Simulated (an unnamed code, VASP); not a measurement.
CaO in VASP and in the unnamed code

File POSCAR:

```
CaO
1.0
    0.0000000000      2.5017878200      2.5017878200
    2.5017878200      0.0000000000      2.5017878200
    2.5017878200      2.5017878200      0.0000000000
Ca O
1 1
Direct
    0.0000000000      0.0000000000      0.0000000000
    0.5000000000      0.5000000000      0.5000000000
```

The input INCAR.step1:

```
SYSTEM = CaO
PREC = Accurate ; ENCUT = 660
ISMEAR = -1 ; SIGMA = 0.054
LREAL = .False. ; LASPH = .True.
NELM = 120 ; NBANDS = 15
GGA = PE ; ALGO = Normal
EDIFF = 1E-5 ; LWAVE = .True.
LCHARG = .False. ; GGA_COMPAT = .False.
```

INCAR.step2

```
SYSTEM = CaO
PREC = Accurate ; ENCUT = 660
EDIFF = 1E-6 ; ISMEAR = -1
SIGMA = 0.054 ; LREAL = .False.
LASPH = .True. ; NELM = 120
ALGO = Normal ; ISIF = 2
LWAVE = .False. ; LCHARG = .False.
METAGGA = R2SCAN ; LMIXTAU = .True.
NBANDS = 15 ; ISTART = 1
GGA_COMPAT = .False.
```

Contents of KPOINTS:

```
regular mesh
0
Gamma
  9 9 9
  0 0 0
```

Input for the unnamed code:

```yaml
crystal:
  lattice:
    - [0.0, 2.50178782, 2.50178782]
    - [2.50178782, 0.0, 2.50178782]
    - [2.50178782, 2.50178782, 0.0]
  atoms:
    - { symbol: Ca, position: [0.0, 0.0, 0.0] }
    - { symbol: O, position: [0.5, 0.5, 0.5] }
  symmetry: { tolerance: 0.0003 }
kpoints:
  mp_grid: { grid: [9, 9, 9], shift: [0, 0, 0] }
  band_path:
    path:
      - [0.0, 0.0, 0.0]
      - [0.5, 0.0, 0.5]
      - [0.625, 0.25, 0.625]
      - [0.375, 0.375, 0.75]
      - [0.0, 0.0, 0.0]
      - [0.5, 0.5, 0.5]
      - [0.5, 0.25, 0.75]
      - [0.5, 0.0, 0.5]
    npoints: 8
magnetization:
  spin_polarized: false
scf:
  occupations: { method: fermi_dirac, width: 0.054 }
  lower_state_search: "off"
  max_iter: 200
hamiltonian:
  pseudopotentials: { kind: paw }
  xc: r2scan
basis:
  ecutwfc: 500
  fft_grid_basis: typed
output:
  forces: true
  stress: true
  eigenvalues: true
  bader: true
  populations: true
  elf: true
  write_potential: true
  volumetric_format: npy
  dos:
    e_range: [-12, 8]
    de: 0.05
    projected: { site_lists: { Ca: [Ca], O: [O] } }
checkpoint:
  read: saved_state
```

Alike in both runs: task single point; functional r2SCAN; k mesh 9 × 9 × 9; occupations fermi-dirac, width 0.054 eV; no spin polarisation.

|  | VASP | unnamed code |
| --- | --- | --- |
| version | VASP 6.6.1 | unnamed code |
| potentials or method | VASP PAW PBE potentials, release 64 (Ca_sv, O) | PAW plane waves |
| plane-wave cutoff (eV) | 660 | 500 |
| valence electrons in the cell | 16 | 16 |

|  | VASP | unnamed code | unnamed code less VASP |
| --- | --- | --- | --- |
| gap on the k mesh at the Fermi level (eV) | 4.24 | 4.24 | +0.003 |
| pressure (GPa) | -10.9 | -11.3 | -0.47 |

VASP's potentials were made for PBE, not for r2SCAN.
